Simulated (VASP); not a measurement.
# CoO (I4/mmm) in VASP: single point with PBEsol

Aim: the single point of CoO with PBEsol.

Everything below comes from runs of VASP 6.6.1. Logs are shortened: lines on timing, memory, paths and dates and some standing lists are left out, and cuts for length are marked.

### 1 The cell of the first run

Symmetry: I4/mmm, No. 139, tetragonal system. Conventional cell: a = 2.858 Å, b = 2.858 Å, c = 4.292 Å, α = 90.00°, β = 90.00°, γ = 90.00°. Co (site symmetry 4/mmm) has 6 O at 2.02 to 2.15 Å within 2.7 Å. Within 2.7 Å of O (site symmetry 4/mmm) lie 6 Co at 2.02 to 2.15 Å.

### 2 Single point, PBEsol, collinear spin, ferromagnetic start (strain -0.030 along x and y, +0.030 along z)

Input file INCAR:

```
SYSTEM = CoO
  ALGO = Normal
  EDIFF = 1E-6
  ENCUT = 520
  GGA = PS
  ISIF = 2
  ISMEAR = 0
  ISPIN = 2
  LASPH = .TRUE.
  LCHARG = .FALSE.
  LMAXMIX = 4
  LORBIT = 11
  LREAL = .FALSE.
  LWAVE = .FALSE.
  MAGMOM = 2.57 0.32
  NBANDS = 18
  NELM = 150
  PREC = Accurate
  SIGMA = 0.15
```

Input file KPOINTS:

```
k-points
0
G
  24 24 24
  0 0 0
```

Input file POSCAR:

```
CoO
1.0
    0.0000000000      2.0209524655      2.1459598345
    2.0209524655      0.0000000000      2.1459598345
    2.0209524655      2.0209524655      0.0000000000
Co O
1 1
Direct
    0.0000000000      0.0000000000      0.0000000000
    0.5000000000      0.5000000000      0.5000000000
```

Potentials or basis: VASP PAW PBE potentials, release 64 (Co, O).

The run is started by

```bash
$ cat potpaw_PBE.64/Co/POTCAR potpaw_PBE.64/O/POTCAR > POTCAR
$ mpirun -np 1 vasp_std > vasp.out
```

OUTCAR:

```text
SYSTEM = CoO
   EDIFF = 1E-6
   ENCUT = 520
   GGA = PS
   ISIF = 2
   ISMEAR = 0
   ISPIN = 2
   LASPH = .TRUE.
   LORBIT = 11
   LREAL = .FALSE.
   NELM = 150
   PREC = Accurate

 ion  position               nearest neighbor table
   1  0.000  0.000  0.000-   2 2.02   2 2.02   2 2.02   2 2.02   2 2.15   2 2.15
   2  0.500  0.500  0.500-   1 2.02   1 2.02   1 2.02   1 2.02   1 2.15   1 2.15

  LATTYP: Found a body centered tetragonal cell.
 ALAT       =     2.8580583856
 C/A-ratio  =     1.5016906899

  Lattice vectors:

 A1 = (  -2.0209524655,   0.0000000000,   2.1459598345)
 A2 = (   2.0209524655,   0.0000000000,   2.1459598345)
 A3 = (   0.0000000000,   2.0209524655,  -2.1459598345)

Analysis of symmetry for initial positions (statically):
=====================================================================
 Subroutine PRICEL returns:
 Original cell was already a primitive cell.

 Routine SETGRP: Setting up the symmetry group for a
 body centered tetragonal supercell.

 Subroutine GETGRP returns: Found 16 space group operations
 (whereof 16 operations were pure point group operations)
 out of a pool of 16 trial point group operations.

The static configuration has the point symmetry D_4h.

Analysis of symmetry for dynamics (positions and initial velocities):
=====================================================================
 Subroutine PRICEL returns:
 Original cell was already a primitive cell.

 Routine SETGRP: Setting up the symmetry group for a
 body centered tetragonal supercell.

 Subroutine GETGRP returns: Found 16 space group operations
 (whereof 16 operations were pure point group operations)
 out of a pool of 16 trial point group operations.

The dynamic configuration has the point symmetry D_4h.

Analysis of structural, dynamic, and magnetic symmetry:
=====================================================================
 Subroutine PRICEL returns:
 Original cell was already a primitive cell.

 Routine SETGRP: Setting up the symmetry group for a
 body centered tetragonal supercell.

 Subroutine GETGRP returns: Found 16 space group operations
 (whereof 16 operations were pure point group operations)
 out of a pool of 16 trial point group operations.

The overall configuration has the point symmetry D_4h.

 Subroutine INISYM returns: Found 16 space group operations
 (whereof 16 operations are pure point group operations),
 and found     1 'primitive' translations

[... 116 lines left out ...]
  Fermi-wavevector in a.u.,A,eV,Ry     =   1.554237  2.937083 32.866962  2.415654
  Thomas-Fermi vector in A             =   2.658352
   LORBIT       =     11    0 simple, 1 ext, 2 COOP (PROOUT), +10 PAW based schemes
   GGA     = PS    functional components
   LHFCALC =     F    Hartree Fock is set to
   AEXX    =    0.0000 exact exchange contribution
   IVDW    =     0    specifies the selected vdW correction
   LEPSILON=     F    determine dielectric tensor
   LRPA    =     F    only Hartree local field effects (RPA)
 spin polarized calculation
 Gauss-broadening in eV      SIGMA  =   0.15
  energy-cutoff  :      520.00
  volume of cell :       17.53
 maximum number of plane-waves:       491
 NGX is ok and might be reduce to    24

 number of electron      15.0000004 magnetization       2.5502201

 Free energy of the ion-electron system (eV)
  ---------------------------------------------------
  ext. energy  EPLUGINS =         0.00000000
  ---------------------------------------------------
  free energy    TOTEN  =       -13.99357647 eV

  energy without entropy =      -13.94862619  energy(sigma->0) =      -13.97110133

 E-fermi :   9.2657     XC(G=0): -13.2282

 val. band max:        9.2652908161   @ k =  -0.3750   0.0000   0.1667
 cond. band min:       9.2658459847   @ k =  -0.2500   0.2500   0.2083
 fundamental gap:      0.0005551685
 Fermi energy:         9.2656706400

 spin component 1

 k-point     1 :       0.0000    0.0000    0.0000
  band No.  band energies     occupation
      1     -11.9803      1.00000
      2       5.4799      1.00000
      3       5.4800      1.00000
      4       5.6241      1.00000
      5       5.8456      1.00000
      6       6.0143      1.00000
[... 493 lines left out ...]
     17      35.8249      0.00000
     18      37.7029      0.00000

 [... further k-points ...]

 spin component 2

 k-point     1 :       0.0000    0.0000    0.0000
  band No.  band energies     occupation
      1     -11.5557      1.00000
      2       5.9279      1.00000
      3       5.9279      1.00000
      4       6.1765      1.00000
      5       7.6734      1.00000
      6       8.0311      1.00000
[... 493 lines left out ...]
     17      36.1890      0.00000
     18      38.1316      0.00000

 [... further k-points ...]

------------------------ aborting loop because EDIFF is reached ----------------------------------------

  FORCE on cell =-STRESS in cart. coord.  units (eV):
  Direction    XX          YY          ZZ          XY          YZ          ZX
  --------------------------------------------------------------------------------------
  -------------------------------------------------------------------------------------
  Total        0.8384385      0.8384385      0.3415450      0.0000000      0.0000000      0.0000000
  in kB       76.6333838     76.6333838     31.2172568      0.0000000      0.0000000      0.0000000
  external PRESSURE =      61.4946748 kB  Pullay stress =       0.0000000 kB

 VOLUME and BASIS-vectors are now :
 -----------------------------------------------------------------------------
  energy-cutoff  :      520.00
  volume of cell :       17.53
      direct lattice vectors                 reciprocal lattice vectors
     0.000000000  2.020952466  2.145959835    -0.247408095  0.247408095  0.232995973
     2.020952466  0.000000000  2.145959835     0.247408095 -0.247408095  0.232995973
     2.020952466  2.020952466  0.000000000     0.247408095  0.247408095 -0.232995973

 POSITION                                       TOTAL-FORCE (eV/Angst)
 -----------------------------------------------------------------------------------
      0.00000      0.00000      0.00000         0.000000     -0.000000      0.000000
      2.02095      2.02095      2.14596        -0.000000      0.000000      0.000000
 -----------------------------------------------------------------------------------
    total drift:                                0.000000     -0.000000     -0.000000

  FREE ENERGIE OF THE ION-ELECTRON SYSTEM (eV)
  ---------------------------------------------------
  free  energy   TOTEN  =       -13.9935764705 eV

  energy  without entropy=      -13.9486261899  energy(sigma->0) =      -13.97110133

 total charge

# of ion       s       p       d       tot
------------------------------------------
    1        0.329   0.434   7.257   8.019
    2        1.554   3.438   0.000   4.992
--------------------------------------------------
tot          1.882   3.872   7.257  13.011

 magnetization (x)

# of ion       s       p       d       tot
------------------------------------------
    1        0.022   0.019   2.228   2.268
    2        0.031   0.209   0.000   0.239
--------------------------------------------------
tot          0.052   0.227   2.228   2.507
```

OSZICAR:

```text
N       E                     dE             d eps       ncg     rms          rms(c)
DAV:   1     0.759386139985E+02    0.75939E+02   -0.66429E+03 80142   0.983E+02
DAV:   2    -0.118067403276E+02   -0.87745E+02   -0.75910E+02 80636   0.225E+02
DAV:   3    -0.163090370349E+02   -0.45023E+01   -0.43770E+01 89696   0.540E+01
DAV:   4    -0.163524857992E+02   -0.43449E-01   -0.43412E-01 93976   0.504E+00
DAV:   5    -0.163534100552E+02   -0.92426E-03   -0.92411E-03 94990   0.727E-01    0.170E+01
DAV:   6    -0.150629936908E+02    0.12904E+01   -0.13881E+01 97282   0.599E+01    0.181E+01
DAV:   7    -0.140632641810E+02    0.99973E+00   -0.48150E+00 95382   0.427E+01    0.762E+00
DAV:   8    -0.139989455197E+02    0.64319E-01   -0.27282E-01106722   0.693E+00    0.396E+00
DAV:   9    -0.139948788924E+02    0.40666E-02   -0.33880E-02121288   0.277E+00    0.830E-01
DAV:  10    -0.139946307860E+02    0.24811E-03   -0.13560E-02101356   0.145E+00    0.372E-01
DAV:  11    -0.139943044368E+02    0.32635E-03   -0.57462E-04106474   0.330E-01    0.280E-01
DAV:  12    -0.139936865534E+02    0.61788E-03   -0.45144E-03104484   0.612E-01    0.216E-01
DAV:  13    -0.139936897144E+02   -0.31609E-05   -0.30592E-04106866   0.247E-01    0.110E-01
DAV:  14    -0.139935898042E+02    0.99910E-04   -0.14057E-04111030   0.155E-01    0.540E-02
DAV:  15    -0.139935755584E+02    0.14246E-04   -0.23863E-05116738   0.635E-02    0.137E-02
DAV:  16    -0.139935764705E+02   -0.91212E-06   -0.13403E-06 64690   0.147E-02
   1 F= -.13993576E+02 E0= -.13971101E+02  d E =-.449503E-01  mag=     2.5494
```

It took 18 min on 1 thread of Intel Xeon 8259CL, shared host; peak memory 0.59 GiB.

Results:

```yaml
Free_energy: -13.9936 eV
Pressure: 6.1 GPa
Net_moment: 2.55 μB per cell
Site_moments: Co +2.27; O +0.24 μB
Valence_electrons_inside_the_program's_atomic_spheres: Co 8.02; O 4.99
```

Stress tensor (GPa, compression positive):
```
7.66 0.00 0.00
0.00 7.66 0.00
0.00 0.00 3.12
```

Caveat: the cell differs from its parent crystal (strain -0.030 along x and y, +0.030 along z); the cell stands under pressure; the PAW data sets were made with another functional, which shifts forces and pressure a little; a cell with one magnetic atom can't hold antiferromagnetic order, which such compounds often take; semilocal functionals often make such compounds metallic where correlation or magnetic order opens a gap, which also shifts bond lengths.
